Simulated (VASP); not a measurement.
# NaF2 (P-3m1) in VASP: single point with PBE

Aim: the single point of NaF2 with PBE.

All numbers are computed with VASP 6.6.1; they aren't measurements. Logs are shortened: lines on timing, memory, paths and dates and some standing lists are left out, and cuts for length are marked.

**1. The cell of the first run**

The structure is trigonal, space group P-3m1 (No. 164). The conventional cell has a = 3.449 Å, b = 3.449 Å, c = 5.346 Å, α = 90.00°, β = 90.00°, γ = 120.00°. Within 3.2 Å of Na (site symmetry -3m) lie 6 F at 2.40 Å. F (site symmetry 3m) has 3 Na at 2.40 Å within 3.2 Å.

**2. Single point, PBE (atoms taken out)**

INCAR

```
ALGO = Normal
EDIFF = 1E-6
ENCUT = 600
GGA = PE
GGA_COMPAT = F
ISIF = 2
ISMEAR = 0
LASPH = T
LCHARG = F
LREAL = F
LWAVE = F
NBANDS = 18
NELM = 120
PREC = Accurate
SIGMA = 0.1
```

KPOINTS

```
k-points
0
Gamma
  6 6 4
```

POSCAR

```
NaF2
1.0
    3.4489208600      0.0000000000      0.0000000000
   -1.7244604300      2.9868530800      0.0000000000
    0.0000000000      0.0000000000      5.3458273400
Na F
1 2
Direct
    0.0000000000      0.0000000000      0.0000000000
    0.3333333300      0.6666666700      0.2500000000
    0.6666666700      0.3333333300      0.7500000000
```

Potentials or basis: VASP PAW PBE potentials, release 64 (Na_pv, F).

Launch:

```console
$ cat potpaw_PBE.64/Na_pv/POTCAR potpaw_PBE.64/F/POTCAR > POTCAR
$ mpirun -np 1 vasp_std > vasp.out
```

OUTCAR:

```text
EDIFF = 1E-6
   ENCUT = 600
   GGA = PE
   ISIF = 2
   ISMEAR = 0
   LASPH = T
   LREAL = F
   NELM = 120
   PREC = Accurate

 ion  position               nearest neighbor table
   1  0.000  0.000  0.000-
   2  0.333  0.667  0.250-
   3  0.667  0.333  0.750-

  LATTYP: Found a hexagonal cell.
 ALAT       =     3.4489208600
 C/A-ratio  =     1.5500000020

  Lattice vectors:

 A1 = (   3.4489208600,   0.0000000000,   0.0000000000)
 A2 = (  -1.7244604300,   2.9868530800,   0.0000000000)
 A3 = (   0.0000000000,   0.0000000000,   5.3458273400)

Analysis of symmetry for initial positions (statically):
=====================================================================
 Subroutine PRICEL returns:
 Original cell was already a primitive cell.

 Routine SETGRP: Setting up the symmetry group for a
 hexagonal supercell.

 Subroutine GETGRP returns: Found 12 space group operations
 (whereof 12 operations were pure point group operations)
 out of a pool of 24 trial point group operations.

The static configuration has the point symmetry D_3d.

Analysis of symmetry for dynamics (positions and initial velocities):
=====================================================================
 Subroutine PRICEL returns:
 Original cell was already a primitive cell.

 Routine SETGRP: Setting up the symmetry group for a
 hexagonal supercell.

 Subroutine GETGRP returns: Found 12 space group operations
 (whereof 12 operations were pure point group operations)
 out of a pool of 24 trial point group operations.

The dynamic configuration has the point symmetry D_3d.

 Subroutine INISYM returns: Found 12 space group operations
 (whereof 12 operations are pure point group operations),
 and found     1 'primitive' translations

----------------------------------------------------------------------------------------

                                     Primitive cell

  volume of cell :      55.0696

  direct lattice vectors                    reciprocal lattice vectors
     3.448920860  0.000000000  0.000000000     0.289945766  0.167400266  0.000000000
    -1.724460430  2.986853080  0.000000000     0.000000000  0.334800532  0.000000000
     0.000000000  0.000000000  5.345827340     0.000000000  0.000000000  0.187061784

  length of vectors
     3.448920860  3.448920860  5.345827340     0.334800532  0.334800532  0.187061784

  position of ions in fractional coordinates (direct lattice)
     0.000000000  0.000000000  0.000000000
     0.333333330  0.666666670  0.250000000
     0.666666670  0.333333330  0.750000000

  ion indices of the primitive-cell ions
   primitive index   ion index
                 1           1
                 2           2
                 3           3

----------------------------------------------------------------------------------------

 KPOINTS: k-points

Automatic generation of k-mesh.
 Grid dimensions read from file:
 generate k-points for:    6    6    4

 Generating k-lattice:

  Cartesian coordinates                     Fractional coordinates (reciprocal lattice)
     0.048324294  0.027900044  0.000000000     0.166666667 -0.000000000  0.000000000
     0.000000000  0.055800089  0.000000000     0.000000000  0.166666667  0.000000000
     0.000000000  0.000000000  0.046765446     0.000000000  0.000000000  0.250000000

  Length of vectors
     0.055800089  0.055800089  0.046765446

  Shift w.r.t. Gamma in fractional coordinates (k-lattice)
     0.000000000  0.000000000  0.000000000

 Subroutine IBZKPT returns following result:
 ===========================================

 Found     24 irreducible k-points:

 Following reciprocal coordinates:
            Coordinates               Weight
  0.000000  0.000000  0.000000      1.000000
  0.166667  0.000000  0.000000      6.000000
  0.333333  0.000000  0.000000      6.000000
  0.500000 -0.000000  0.000000      3.000000
  0.166667  0.166667  0.000000      6.000000
  0.333333  0.166667  0.000000     12.000000
[... 16 lines left out ...]
  0.333333  0.166667  0.500000     12.000000
  0.333333  0.333333  0.500000      2.000000
   k-points           NKPTS =     24   k-points in BZ     NKDIM =     24   number of bands    NBANDS=     18
   number of dos      NEDOS =    301   number of ions     NIONS =      3
   total plane-waves  NPLWV =  37632
   dimension x,y,z NGX =    28 NGY =   28 NGZ =   48
   dimension x,y,z NGXF=    56 NGYF=   56 NGZF=   96
   ions per type =               1   2
   NGX,Y,Z   is equivalent  to a cutoff of  13.50, 13.50, 14.93 a.u.
   NGXF,Y,Z  is equivalent  to a cutoff of  26.99, 26.99, 29.85 a.u.
 SYSTEM =  unknown system
   PREC   = accura    normal or accurate (medium, high low for compatibility)
   ISTART =      0    job   : 0-new  1-cont  2-samecut
   ICHARG =      2    charge: 1-file 2-atom 10-const
   ISPIN  =      1    spin polarized calculation?
   LNONCOLLINEAR =      F non collinear calculations
   LSORBIT =      F    spin-orbit coupling
   LASPH  =      T    aspherical Exc in radial PAW
   ENCUT  =  600.0 eV  44.10 Ry    6.64 a.u.   6.89  6.89 10.68*2*pi/ulx,y,z
   NELM   =    120;   NELMIN=  2; NELMDL= -5     # of ELM steps
   EDIFF  = 0.1E-05   stopping-criterion for ELM
   LREAL  =      F    real-space projection
   EDIFFG = 0.1E-04   stopping-criterion for IOM
   NSW    =      0    number of steps for IOM
   IBRION =     -1    ionic relax: 0-MD 1-quasi-New 2-CG
   NFREE  =      0    steps in history (QN), initial steepest desc. (CG)
   ISIF   =      2    stress and relaxation
   ISYM   =      2    0-nonsym 1-usesym 2-fastsym
   POTIM  = 0.5000    time-step for ionic-motion
   TEBEG  =    0.0;   TEEND  =   0.0 temperature during run
   PSTRESS=    0.0 pullay stress
   NELECT =      21.0000    total number of electrons
   NUPDOWN=      -1.0000    fix difference up-down
   EMIN   =  10.00;   EMAX   =-10.00  energy-range for DOS
   EFERMI =   0.00;   METHOD = LEGACY
   ISMEAR =     0;   SIGMA  =   0.10  broadening in eV -4-tet -1-fermi 0-gaus
   EFERMI_NEDOS =   21; number of points for ismear=-14 and -15
   IALGO  =     38    algorithm
   IMIX   =      4    mixing-type and parameters
     AMIX     =   0.40;   BMIX     =  1.00
     AMIX_MAG =   1.60;   BMIX_MAG =  1.00
  volume/ion in A,a.u.               =      18.36       123.88
  Fermi-wavevector in a.u.,A,eV,Ry     =   1.187164  2.243414 19.175473  1.409358
  Thomas-Fermi vector in A             =   2.323321
   LORBIT       =      0    0 simple, 1 ext, 2 COOP (PROOUT), +10 PAW based schemes
   GGA     = PE    functional components
   LHFCALC =     F    Hartree Fock is set to
   AEXX    =    0.0000 exact exchange contribution
   IVDW    =     0    specifies the selected vdW correction
   LEPSILON=     F    determine dielectric tensor
   LRPA    =     F    only Hartree local field effects (RPA)
 non-spin polarized calculation
 Gauss-broadening in eV      SIGMA  =   0.10
  energy-cutoff  :      600.00
  volume of cell :       55.07
 maximum number of plane-waves:      1858
   NGX = 13   NGY = 13   NGZ = 21

 number of electron      21.0000000 magnetization

 Free energy of the ion-electron system (eV)
  ---------------------------------------------------
  ext. energy  EPLUGINS =         0.00000000
  ---------------------------------------------------
  free energy    TOTEN  =        -9.22604239 eV

  energy without entropy =       -9.15412203  energy(sigma->0) =       -9.19008221

 E-fermi :  -5.4522     XC(G=0):  -7.3159

 val. band max:       -5.4535179728   @ k =   0.1667   0.0000   0.2500
 cond. band min:      -5.4401419836   @ k =   0.0000   0.0000   0.5000
 fundamental gap:      0.0133759891
 Fermi energy:        -5.4521612386

 k-point     1 :       0.0000    0.0000    0.0000
  band No.  band energies     occupation
      1     -24.7031      2.00000
      2     -24.4900      2.00000
      3     -24.2362      2.00000
      4     -24.2362      2.00000
      5     -23.8405      2.00000
      6      -6.4265      2.00000
[... 10 lines left out ...]
     17      15.1166      0.00000
     18      15.1166      0.00000

 k-point     2 :       0.1667    0.0000    0.0000
  band No.  band energies     occupation
      1     -24.6568      2.00000
      2     -24.5918      2.00000
      3     -24.2403      2.00000
      4     -24.1164      2.00000
      5     -23.8864      2.00000
      6      -6.3262      2.00000
[... 10 lines left out ...]
     17      14.1240      0.00000
     18      15.9255      0.00000

 k-point     3 :       0.3333    0.0000    0.0000
  band No.  band energies     occupation
      1     -24.7355      2.00000
      2     -24.4895      2.00000
      3     -24.2485      2.00000
      4     -24.0800      2.00000
      5     -23.9091      2.00000
      6      -6.1480      2.00000
[... 10 lines left out ...]
     17      13.1336      0.00000
     18      13.7368      0.00000

 k-point     4 :       0.5000   -0.0000    0.0000
  band No.  band energies     occupation
      1     -24.7817      2.00000
      2     -24.3331      2.00000
      3     -24.2525      2.00000
      4     -24.2203      2.00000
      5     -23.8601      2.00000
      6      -6.2892      2.00000
[... 375 lines left out ...]
      4     -23.9899      2.00000
      5     -23.9745      2.00000
      6      -6.1756      2.00000
[... 10 lines left out ...]
     17      12.5352      0.00000
     18      14.3399      0.00000

 k-point    23 :       0.3333    0.1667    0.5000
  band No.  band energies     occupation
      1     -24.7227      2.00000
      2     -24.5107      2.00000
      3     -24.2291      2.00000
      4     -24.0834      2.00000
      5     -23.9020      2.00000
      6      -6.2597      2.00000
[... 10 lines left out ...]
     17      12.3071      0.00000
     18      14.5007      0.00000

 k-point    24 :       0.3333    0.3333    0.5000
  band No.  band energies     occupation
      1     -24.6342      2.00000
      2     -24.6342      2.00000
      3     -24.2102      2.00000
      4     -23.9811      2.00000
      5     -23.9811      2.00000
      6      -6.1460      2.00000
[... 10 lines left out ...]
     17      10.3607      0.00000
     18      15.5085      0.00000

------------------------ aborting loop because EDIFF is reached ----------------------------------------

  FORCE on cell =-STRESS in cart. coord.  units (eV):
  Direction    XX          YY          ZZ          XY          YZ          ZX
  --------------------------------------------------------------------------------------
  -------------------------------------------------------------------------------------
  Total       -0.1136967     -0.1136967     -1.9257884      0.0000000      0.0000000      0.0000000
  in kB       -3.3078557     -3.3078557    -56.0282600      0.0000000      0.0000000      0.0000000
  external PRESSURE =     -20.8813238 kB  Pullay stress =       0.0000000 kB

 VOLUME and BASIS-vectors are now :
 -----------------------------------------------------------------------------
  energy-cutoff  :      600.00
  volume of cell :       55.07
      direct lattice vectors                 reciprocal lattice vectors
     3.448920860  0.000000000  0.000000000     0.289945766  0.167400266  0.000000000
    -1.724460430  2.986853080  0.000000000     0.000000000  0.334800532  0.000000000
     0.000000000  0.000000000  5.345827340     0.000000000  0.000000000  0.187061784

 POSITION                                       TOTAL-FORCE (eV/Angst)
 -----------------------------------------------------------------------------------
      0.00000      0.00000      0.00000        -0.000000      0.000000      0.000000
     -0.00000      1.99124      1.33646        -0.000000      0.000000     -0.514548
      1.72446      0.99562      4.00937         0.000000     -0.000000      0.514548
 -----------------------------------------------------------------------------------
    total drift:                               -0.000000      0.000000      0.000000

  FREE ENERGIE OF THE ION-ELECTRON SYSTEM (eV)
  ---------------------------------------------------
  free  energy   TOTEN  =        -9.2260423946 eV

  energy  without entropy=       -9.1541220262  energy(sigma->0) =       -9.19008221
```

Run time: 24 s. Hardware: 1 thread of Intel Xeon 8481C, shared host; peak memory 0.18 GiB.

What came out:

| Property | Result |
| --- | --- |
| Free energy | -9.2260 eV |
| Pressure | -2.1 GPa |
| Largest force | 0.515 eV/Å |
| Band gap on the k mesh | zero (an odd number of electrons rules out a gap without spin polarisation) |

Forces on the atoms (eV/Å):
```
Na   0.000  0.000  0.000
F    0.000  0.000 -0.515
F    0.000  0.000  0.515
```

Stress tensor (GPa, compression positive):
```
-0.33  0.00  0.00
 0.00 -0.33  0.00
 0.00  0.00 -5.60
```

Caveat: the cell differs from its parent crystal (atoms taken out); the stress differs along the axes, from -6 to -0 GPa; an odd number of electrons without spin polarisation forces a metal; a magnetic or distorted state may lie lower.
